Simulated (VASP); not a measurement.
# Fe in VASP: further runs

Fe is run at these levels: PBE; tasks: single point.

All numbers are computed with VASP 6.6.1; they aren't measurements. Logs are shortened: lines on timing, memory, paths and dates and some standing lists are left out, and cuts for length are marked.

## 1. The cell of the first run

The cell holds a slab with vacuum, 7 atoms: a = 4.004 Å, b = 4.004 Å, c = 20.904 Å, α = 90.00°, β = 90.00°, γ = 120.00°.

## 2. Single point, PBE, collinear spin, ferromagnetic start

The input, INCAR:

```
  PREC = Accurate
  ENCUT = 520
  EDIFF = 1E-6
  ISMEAR = -1
  SIGMA = 0.1
  LREAL = False
  LASPH = True
  NELM = 150
  ALGO = Normal
  ISIF = 2
  LWAVE = False
  LCHARG = False
  ISPIN = 2
  MAGMOM = 2.5 2.5 2.5 2.5 2.5 2.5 2.5
  LORBIT = 11
  LMAXMIX = 4
  LDIPOL = True
  IDIPOL = 3
  DIPOL = 0.5 0.5 0.500
  GGA = PE
  NBANDS = 41
  KPAR = 2
```

The input, KPOINTS:

```
regular mesh
0
Gamma
  11 11 1
```

The input, POSCAR:

```
Fe
1.0
    4.0041382862      0.0000000000      0.0000000000
   -2.0020691431      3.4676854761      0.0000000000
    0.0000000000      0.0000000000     20.9040000000
Fe
7
Direct
    0.0000000000      0.0000000000      0.3827007311
    0.3333333340      0.6666666660      0.4218004874
    0.6666666670      0.3333333330      0.4609002436
    0.0000000000      0.0000000000      0.4999999998
    0.3333333340      0.6666666660      0.5390997564
    0.6666666670      0.3333333330      0.5781995126
    0.0000000000      0.0000000000      0.6172992689
```

Potentials or basis: VASP PAW PBE potentials, release 64 (Fe).

On the command line:

```bash
cat potpaw_PBE.64/Fe/POTCAR > POTCAR
mpirun -np 2 vasp_std > vasp.out
```

OUTCAR:

```text
PREC = Accurate
   ENCUT = 520
   EDIFF = 1E-6
   ISMEAR = -1
   LREAL = False
   LASPH = True
   NELM = 150
   ISIF = 2
   ISPIN = 2
   LORBIT = 11
   GGA = PE

 ion  position               nearest neighbor table
   1  0.000  0.000  0.383-   4 2.45   2 2.45   2 2.45   2 2.45   3 2.83   3 2.83   3 2.83
   2  0.333  0.667  0.422-   3 2.45   1 2.45   1 2.45   3 2.45   3 2.45   5 2.45   1 2.45   4 2.83
                             4 2.83   4 2.83
   3  0.667  0.333  0.461-   4 2.45   2 2.45   4 2.45   2 2.45   4 2.45   2 2.45   6 2.45   1 2.83
                             1 2.83   1 2.83   5 2.83   5 2.83   5 2.83
   4  0.000  0.000  0.500-   3 2.45   1 2.45   5 2.45   5 2.45   3 2.45   3 2.45   7 2.45   5 2.45
                             2 2.83   2 2.83   6 2.83   2 2.83   6 2.83   6 2.83
   5  0.333  0.667  0.539-   6 2.45   4 2.45   4 2.45   6 2.45   6 2.45   2 2.45   4 2.45   7 2.83
                             7 2.83   3 2.83   7 2.83   3 2.83   3 2.83
   6  0.667  0.333  0.578-   5 2.45   7 2.45   5 2.45   5 2.45   7 2.45   7 2.45   3 2.45   4 2.83
                             4 2.83   4 2.83
   7  0.000  0.000  0.617-   6 2.45   6 2.45   6 2.45   4 2.45   5 2.83   5 2.83   5 2.83

  LATTYP: Found a hexagonal cell.
 ALAT       =     4.0041382862
 C/A-ratio  =     5.2205989169

  Lattice vectors:

 A1 = (   4.0041382862,   0.0000000000,   0.0000000000)
 A2 = (  -2.0020691431,   3.4676854761,   0.0000000000)
 A3 = (   0.0000000000,   0.0000000000,  20.9040000000)

Analysis of symmetry for initial positions (statically):
=====================================================================
 Subroutine PRICEL returns:
 Original cell was already a primitive cell.

 Routine SETGRP: Setting up the symmetry group for a
 hexagonal supercell.

 Subroutine GETGRP returns: Found 12 space group operations
 (whereof 12 operations were pure point group operations)
 out of a pool of 24 trial point group operations.

The static configuration has the point symmetry D_3d.

Analysis of symmetry for dynamics (positions and initial velocities):
=====================================================================
 Subroutine PRICEL returns:
 Original cell was already a primitive cell.

 Routine SETGRP: Setting up the symmetry group for a
 hexagonal supercell.

 Subroutine GETGRP returns: Found 12 space group operations
 (whereof 12 operations were pure point group operations)
 out of a pool of 24 trial point group operations.

The dynamic configuration has the point symmetry D_3d.

Analysis of structural, dynamic, and magnetic symmetry:
=====================================================================
 Subroutine PRICEL returns:
 Original cell was already a primitive cell.

 Routine SETGRP: Setting up the symmetry group for a
 hexagonal supercell.

 Subroutine GETGRP returns: Found 12 space group operations
 (whereof 12 operations were pure point group operations)
 out of a pool of 24 trial point group operations.

The overall configuration has the point symmetry D_3d.

 Subroutine INISYM returns: Found 12 space group operations
 (whereof 12 operations are pure point group operations),
 and found     1 'primitive' translations

----------------------------------------------------------------------------------------

                                     Primitive cell

  volume of cell :     290.2540

  direct lattice vectors                    reciprocal lattice vectors
     4.004138286  0.000000000  0.000000000     0.249741624  0.144188394  0.000000000
    -2.002069143  3.467685476  0.000000000     0.000000000  0.288376788  0.000000000
     0.000000000  0.000000000 20.904000000     0.000000000  0.000000000  0.047837734

  length of vectors
     4.004138286  4.004138286 20.904000000     0.288376788  0.288376788  0.047837734

  position of ions in fractional coordinates (direct lattice)
     0.000000000  0.000000000  0.382700731
     0.333333334  0.666666666  0.421800487
     0.666666667  0.333333333  0.460900244
     0.000000000  0.000000000  0.500000000
     0.333333334  0.666666666  0.539099756
     0.666666667  0.333333333  0.578199513
     0.000000000  0.000000000  0.617299269

  ion indices of the primitive-cell ions
[... 58 lines left out ...]
   ions per type =               7
   NGX,Y,Z   is equivalent  to a cutoff of  12.46, 12.46, 12.72 a.u.
   NGXF,Y,Z  is equivalent  to a cutoff of  24.91, 24.91, 25.45 a.u.
 SYSTEM =  unknown system
   PREC   = accura    normal or accurate (medium, high low for compatibility)
   ISTART =      0    job   : 0-new  1-cont  2-samecut
   ICHARG =      2    charge: 1-file 2-atom 10-const
   ISPIN  =      2    spin polarized calculation?
   LNONCOLLINEAR =      F non collinear calculations
   LSORBIT =      F    spin-orbit coupling
   LASPH  =      T    aspherical Exc in radial PAW
   ENCUT  =  520.0 eV  38.22 Ry    6.18 a.u.   7.45  7.45 38.87*2*pi/ulx,y,z
   NELM   =    150;   NELMIN=  2; NELMDL= -5     # of ELM steps
   EDIFF  = 0.1E-05   stopping-criterion for ELM
   LREAL  =      F    real-space projection
   EDIFFG = 0.1E-04   stopping-criterion for IOM
   NSW    =      0    number of steps for IOM
   IBRION =     -1    ionic relax: 0-MD 1-quasi-New 2-CG
   NFREE  =      0    steps in history (QN), initial steepest desc. (CG)
   ISIF   =      2    stress and relaxation
   ISYM   =      2    0-nonsym 1-usesym 2-fastsym
   POTIM  = 0.5000    time-step for ionic-motion
   TEBEG  =    0.0;   TEEND  =   0.0 temperature during run
   PSTRESS=    0.0 pullay stress
   NELECT =      56.0000    total number of electrons
   NUPDOWN=      -1.0000    fix difference up-down
   EMIN   =  10.00;   EMAX   =-10.00  energy-range for DOS
   EFERMI =   0.00;   METHOD = LEGACY
   ISMEAR =    -1;   SIGMA  =   0.10  broadening in eV -4-tet -1-fermi 0-gaus
   EFERMI_NEDOS =   21; number of points for ismear=-14 and -15
   IALGO  =     38    algorithm
   IMIX   =      4    mixing-type and parameters
     AMIX     =   0.40;   BMIX     =  1.00
     AMIX_MAG =   1.60;   BMIX_MAG =  1.00
  volume/ion in A,a.u.               =      41.46       279.82
  Fermi-wavevector in a.u.,A,eV,Ry     =   0.945972  1.787627 12.175341  0.894862
  Thomas-Fermi vector in A             =   2.073925
   LORBIT       =     11    0 simple, 1 ext, 2 COOP (PROOUT), +10 PAW based schemes
   GGA     = PE    functional components
   LHFCALC =     F    Hartree Fock is set to
   AEXX    =    0.0000 exact exchange contribution
   IVDW    =     0    specifies the selected vdW correction
   LEPSILON=     F    determine dielectric tensor
   LRPA    =     F    only Hartree local field effects (RPA)
 spin polarized calculation
  energy-cutoff  :      520.00
  volume of cell :      290.25
 maximum number of plane-waves:      7863
 NGX is ok and might be reduce to    30
   NGX = 15   NGY = 15   NGZ = 77

 number of electron      56.0000006 magnetization      18.3215735

 dipolmoment           0.000000      0.000000      0.000000 electrons x Angstroem

 Free energy of the ion-electron system (eV)
  ---------------------------------------------------
  ext. energy  EPLUGINS =         0.00000000
  ---------------------------------------------------
  free energy    TOTEN  =       -52.96244027 eV

  energy without entropy =      -52.66917288  energy(sigma->0) =      -52.81580657

 E-fermi :  -1.1399     XC(G=0):  -4.6845

 val. band max:       -1.1408476609   @ k =   0.2727   0.2727   0.0000
 cond. band min:      -1.1062547299   @ k =   0.4545   0.0000   0.0000
 fundamental gap:      0.0345929310
 Fermi energy:        -1.1399018152

 spin component 1

 k-point     1 :       0.0000    0.0000    0.0000
  band No.  band energies     occupation
      1      -8.7592      1.00000
      2      -6.6518      1.00000
      3      -5.6283      1.00000
      4      -5.6283      1.00000
      5      -4.7774      1.00000
      6      -4.7774      1.00000
[... 677 lines left out ...]
     39      -0.3919      0.00056
     40      -0.1161      0.00004
 Fermi energy:        -1.1399018152

 spin component 2

 k-point     1 :       0.0000    0.0000    0.0000
  band No.  band energies     occupation
      1      -8.5150      1.00000
      2      -6.2439      1.00000
      3      -3.8529      1.00000
      4      -3.6836      1.00000
      5      -3.6836      1.00000
      6      -2.9246      1.00000
[... 677 lines left out ...]
     39       1.6413      0.00000
     40       1.7483      0.00000
 [bands above 40 left out]

------------------------ aborting loop because EDIFF is reached ----------------------------------------

 vacuum level on the upper side and lower side of the slab       (xc-potential included)        -0.002        -0.002

  FORCE on cell =-STRESS in cart. coord.  units (eV):
  Direction    XX          YY          ZZ          XY          YZ          ZX
  --------------------------------------------------------------------------------------
  -------------------------------------------------------------------------------------
  Total       -2.5053340     -2.5053340     -1.5662613      0.0000000     -0.0000000      0.0000000
  in kB      -13.8292315    -13.8292315     -8.6456300      0.0000000     -0.0000000      0.0000000
  external PRESSURE =     -12.1013644 kB  Pullay stress =       0.0000000 kB

 VOLUME and BASIS-vectors are now :
 -----------------------------------------------------------------------------
  energy-cutoff  :      520.00
  volume of cell :      290.25
      direct lattice vectors                 reciprocal lattice vectors
     4.004138286  0.000000000  0.000000000     0.249741624  0.144188394  0.000000000
    -2.002069143  3.467685476  0.000000000     0.000000000  0.288376788  0.000000000
     0.000000000  0.000000000 20.904000000     0.000000000  0.000000000  0.047837734

 POSITION                                       TOTAL-FORCE (eV/Angst)
 -----------------------------------------------------------------------------------
      0.00000      0.00000      7.99998        -0.000000     -0.000000      0.414263
      0.00000      2.31179      8.81732        -0.000000     -0.000000      0.227566
      2.00207      1.15590      9.63466        -0.000000      0.000000     -0.738725
      0.00000      0.00000     10.45200         0.000000     -0.000000     -0.000000
      0.00000      2.31179     11.26934         0.000000     -0.000000      0.738725
      2.00207      1.15590     12.08668         0.000000      0.000000     -0.227566
      0.00000      0.00000     12.90402         0.000000     -0.000000     -0.414263
 -----------------------------------------------------------------------------------
    total drift:                               -0.000000      0.000000      0.000002

  FREE ENERGIE OF THE ION-ELECTRON SYSTEM (eV)
  ---------------------------------------------------
  free  energy   TOTEN  =       -52.9624402670 eV

  energy  without entropy=      -52.6691728758  energy(sigma->0) =      -52.81580657

 vacuum level on the upper side and lower side of the slab         2.794         2.794

 total charge

# of ion       s       p       d       tot
------------------------------------------
    1        0.450   0.270   6.189   6.909
    2        0.482   0.437   6.264   7.183
    3        0.479   0.491   6.216   7.186
    4        0.482   0.527   6.266   7.276
    5        0.479   0.491   6.216   7.186
    6        0.482   0.437   6.264   7.183
    7        0.450   0.270   6.189   6.909
--------------------------------------------------
tot          3.304   2.923  43.604  49.831

 magnetization (x)

# of ion       s       p       d       tot
------------------------------------------
    1        0.014   0.007   2.859   2.881
    2       -0.012  -0.020   2.421   2.389
    3       -0.009  -0.045   2.554   2.501
    4       -0.014  -0.056   2.412   2.342
    5       -0.009  -0.045   2.554   2.501
    6       -0.012  -0.020   2.421   2.389
    7        0.014   0.007   2.859   2.881
--------------------------------------------------
tot         -0.027  -0.171  18.081  17.883
```

Run time: 10 min. Hardware: 2 MPI ranks of Intel Xeon Platinum 8488C (Sapphire Rapids), shared host; peak memory 0.62 GiB.

Results:

| Quantity | Value |
| --- | --- |
| Free energy | -52.9624 eV |
| Largest force | 0.739 eV/Å |
| Net moment | 18.32 μB per cell |
| Site moments | Fe +2.88, +2.39, +2.50, +2.34 (each value once) μB |
| Valence electrons inside the program's atomic spheres | Fe 6.91, 7.18, 7.19, 7.28 (each value once) |

Forces on the atoms (eV/Å):
```
Fe   0.000  0.000  0.414
Fe   0.000  0.000  0.228
Fe   0.000  0.000 -0.739
Fe   0.000  0.000  0.000
Fe   0.000  0.000  0.739
Fe   0.000  0.000 -0.228
Fe   0.000  0.000 -0.414
```

Levels at points of the mesh, in eV from the Fermi level:
Spin up:
```csv
k point,band 33,band 34,band 35,band 36,band 37,band 38,band 39,band 40,band 41
"(0.00, 0.00, 0.00)",-0.86,-0.61,-0.61,-0.55,-0.14,-0.14,1.47,3.32,4.07
```
Spin down:
```csv
k point,band 16,band 17,band 18,band 19,band 20,band 21,band 22,band 23
"(0.00, 0.00, 0.00)",-0.50,-0.50,-0.43,-0.31,-0.31,0.08,0.54,1.20
```

(Continued in part 2 of 2.)
